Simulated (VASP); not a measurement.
Input of a VASP 6.6.1 run:

The input INCAR:

```
SYSTEM = TaN
  ALGO = Normal
  EDIFF = 1E-7
  EDIFFG = -0.002
  ENCUT = 600
  GGA = PS
  GGA_COMPAT = .False.
  IBRION = 2
  ISIF = 3
  ISMEAR = 0
  LASPH = .True.
  LCHARG = .False.
  LREAL = .False.
  LWAVE = .False.
  NELM = 120
  NELMIN = 4
  NSW = 100
  PREC = Accurate
  SIGMA = 0.1
```

File KPOINTS:

```
k-points
0
Gamma
  16 16 16
  0 0 0
```

File POSCAR:

```
TaN
1.0
    0.0000000000      2.1950000000      2.1950000000
    2.1950000000      0.0000000000      2.1950000000
    2.1950000000      2.1950000000      0.0000000000
Ta N
1 1
Direct
    0.0000000000      0.0000000000      0.0000000000
    0.5000000000      0.5000000000      0.5000000000
```

Potentials or basis: VASP PAW PBE potentials, release 64 (Ta_pv, N).

The run is started by

```sh
$ cat potpaw_PBE.64/Ta_pv/POTCAR potpaw_PBE.64/N/POTCAR > POTCAR
$ mpirun -np 1 vasp_std > vasp.out
```

**Question.** Predict the relaxed cell.

**Answer.** a = 3.097 Å, b = 3.097 Å, c = 3.097 Å, α = 60.00°, β = 60.00°, γ = 60.00°.

**Question.** Estimate the band gap on the k mesh.

**Answer.** Zero (bands 8 and 9 overlap by 4.11 eV).

**Question.** Predict the space group after relaxing (to 0.1 Å).

**Answer.** Fm-3m (No. 225).

Final structure:
```yaml
crystal:
  lattice:
    - [0.00000, 2.18974, 2.18974]
    - [2.18974, 0.00000, 2.18974]
    - [2.18974, 2.18974, 0.00000]
  atoms:
    - { symbol: Ta, position: [0.00000, 0.00000, 0.00000] }
    - { symbol: N, position: [0.50000, 0.50000, 0.50000] }
```

Caveat: the highest band is partly filled, so the run has too few bands; spin-orbit coupling is left out, which moves the levels of the heavy elements.

Run time: the PBEsol cell relaxation behind this (2 atoms in its input) took 1.7 min of wall time on one MPI rank of Intel Xeon 8481C. The host was shared with other jobs, which can slow a run.
